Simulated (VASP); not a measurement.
AlGa2P3:

```xyz
6
Lattice="3.8997 -0.0294 -0.0126 -1.9753 3.3019 -0.0123 -0.0308 -0.0524 9.4171" Properties=species:S:1:pos:R:3 pbc="T T T"
Al   -0.0133    2.2176    6.2457
Ga   -0.0413   -0.0478    9.4400
Ga    1.9547    1.0568    3.0649
P    -0.0434    0.0410    2.3442
P     1.9064    1.0597    5.5081
P    -0.0733    2.1434    8.6313
```

| Quantity | Value |
| --- | --- |
| Program | VASP 6.6.1 |
| Task | relaxation of cell and atoms |
| Functional | PBEsol |
| Potentials or basis | VASP PAW PBE potentials, release 64 (Al, Ga_d, P) |
| Cutoff | 500 eV |
| k mesh | 6 × 6 × 2 |
| Occupations | fermi-dirac, width 0.05 eV |
| Spin | no spin polarisation |

At the start: pressure 0.7 GPa; volume 20.12 Å³/atom.

Task: Where does the relaxation end?

Result: Over 20 steps the energy falls by 19.4 meV/atom and the volume is 20.23 Å³/atom (+0.5 %); space group P1 (No. 1, to 0.1 Å) before, P3m1 (No. 156, to 0.1 Å).

Step by step:
| step | energy change (eV) | largest force (eV/Å) | pressure (GPa) | volume (Å³) |
| --- | --- | --- | --- | --- |
| 1 | 0.0000 | 1.1029 | 0.68 | 120.70 |
| 2 | -0.0958 | 0.2738 | -0.55 | 122.19 |
| 3 | -0.0976 | 0.2764 | -0.44 | 122.00 |
| 4 | -0.1126 | 0.1120 | 0.09 | 121.23 |
| 5 | -0.1126 | 0.1182 | 0.13 | 121.19 |
| 6 | -0.1153 | 0.0633 | 0.00 | 121.37 |
| 7 | -0.1157 | 0.0368 | -0.07 | 121.47 |
| 8 | -0.1159 | 0.0252 | 0.05 | 121.32 |
| 9 | -0.1159 | 0.0241 | 0.02 | 121.33 |
| 10 | -0.1160 | 0.0171 | 0.01 | 121.35 |
| 11 | -0.1160 | 0.0214 | 0.00 | 121.37 |
| 12 | -0.1161 | 0.0176 | -0.01 | 121.38 |
| 13 | -0.1162 | 0.0142 | -0.02 | 121.40 |
| 14 | -0.1162 | 0.0230 | -0.03 | 121.41 |
| 15 | -0.1163 | 0.0206 | 0.00 | 121.39 |
| 16 | -0.1163 | 0.0177 | 0.02 | 121.36 |
| 17 | -0.1163 | 0.0306 | 0.06 | 121.31 |
| 18 | -0.1163 | 0.0243 | 0.02 | 121.33 |
| 19 | -0.1164 | 0.0133 | 0.01 | 121.35 |
| 20 | -0.1164 | 0.0061 | 0.00 | 121.37 |

Final structure:
```
Al Ga P
1.0
     3.85541   -0.00053   -0.00020
    -1.92791    3.33878    0.00023
    -0.00076   -0.00055    9.42923
Al Ga P
1 2 3
Direct
  0.33495 0.67315 0.66586
  0.00108 0.00584 0.00002
  0.66782 0.33946 0.33219
  0.00112 0.00618 0.24952
  0.66820 0.33987 0.58251
  0.33440 0.67259 0.91674
```

Caveat: the PAW data sets were made with another functional, which shifts forces and pressure a little.

Time and hardware: the PBEsol cell relaxation behind this (6 atoms in its input) took 28 min (wall time) on one MPI rank of virtual AMD Turin. Launch command: `mpirun -np 1 vasp_std > vasp.out`. The host was shared with other jobs.
